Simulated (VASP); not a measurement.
Input of a VASP 6.6.1 run:

POSCAR

```
Al12Ag
1.0
    5.7275650000      0.0000000000      0.0000000000
    2.8637820000      4.9602170000      0.0000000000
    0.0000000000      0.0000000000     15.6765370000
Al Ag
12 1
Direct
    0.1666666208      0.1666667003      0.0637895984
    0.6666667081      0.1666667003      0.0637895984
    0.1666666712      0.6666665995      0.0637895984
    0.6666667585      0.6666665995      0.0637895984
   -0.1657165161      0.3338609984      0.2126598496
    0.3345447474      0.3327261690      0.2123109842
   -0.1657165962      0.8318533242      0.2126599133
    0.3431909012      0.8284030719      0.2091607349
    0.0376176709     -0.0188106690      0.3519700811
    0.5130846700     -0.0053334360      0.3634021978
    0.0078054821      0.4960952313      0.3587862549
    0.5130848439      0.4922445933      0.3634020702
   -0.2144243449      1.1072080113      0.4885179680
```

Contents of INCAR.step1:

```
SYSTEM = Al12Ag
PREC = Accurate
ENCUT = 520
ISMEAR = 0
SIGMA = 0.15
LREAL = .FALSE.
LASPH = .TRUE.
NELM = 60
NBANDS = 36
GGA = PE
ALGO = Normal
EDIFF = 1E-4
LWAVE = .TRUE.
LCHARG = .FALSE.
```

INCAR.step2

```
SYSTEM = Al12Ag
PREC = Accurate
ENCUT = 520
EDIFF = 1E-6
ISMEAR = 0
SIGMA = 0.15
LREAL = .FALSE.
LASPH = .TRUE.
NELM = 60
ALGO = Normal
ISIF = 2
LWAVE = .FALSE.
LCHARG = .TRUE.
METAGGA = R2SCAN
LMIXTAU = .TRUE.
LELF = .TRUE.
LVHAR = .TRUE.
NBANDS = 36
ISTART = 1
```

Contents of KPOINTS:

```
regular mesh
0
G
  5 5 1
  0 0 0
```

Potentials or basis: VASP PAW PBE potentials, release 64 (Al, Ag).

Launch:

```sh
$ cat potpaw_PBE.64/Al/POTCAR potpaw_PBE.64/Ag/POTCAR > POTCAR
$ cp INCAR.step1 INCAR
$ mpirun -np 1 vasp_std > vasp.out
$ cp INCAR.step2 INCAR
$ mpirun -np 1 vasp_std > vasp.out
```

Q: Estimate the band gap on the k mesh.

A: Zero (an odd number of electrons rules out a gap without spin polarisation).

Q: What does it give for the largest force?

A: 0.512 eV/Å.

Forces on the atoms (eV/Å):
```
Al   0.066  0.064  0.000
Al  -0.047  0.027  0.243
Al  -0.023 -0.089  0.000
Al   0.063 -0.036 -0.076
Al   0.033 -0.038  0.027
Al   0.031 -0.018  0.051
Al   0.049 -0.010  0.027
Al   0.024 -0.014 -0.016
Al   0.103 -0.060  0.014
Al  -0.019 -0.070 -0.018
Al   0.061 -0.035  0.000
Al   0.052  0.051 -0.018
Ag  -0.395  0.228 -0.234
```

Caveat: there is no dipole correction, which matters where the two faces differ; the PAW data sets were made with another functional, which shifts forces and pressure a little.

Run time: the r2SCAN single point behind this (13 atoms in its input) took 29 min of wall time on one MPI rank of AMD EPYC 9755. The host was shared, so the time is rough.
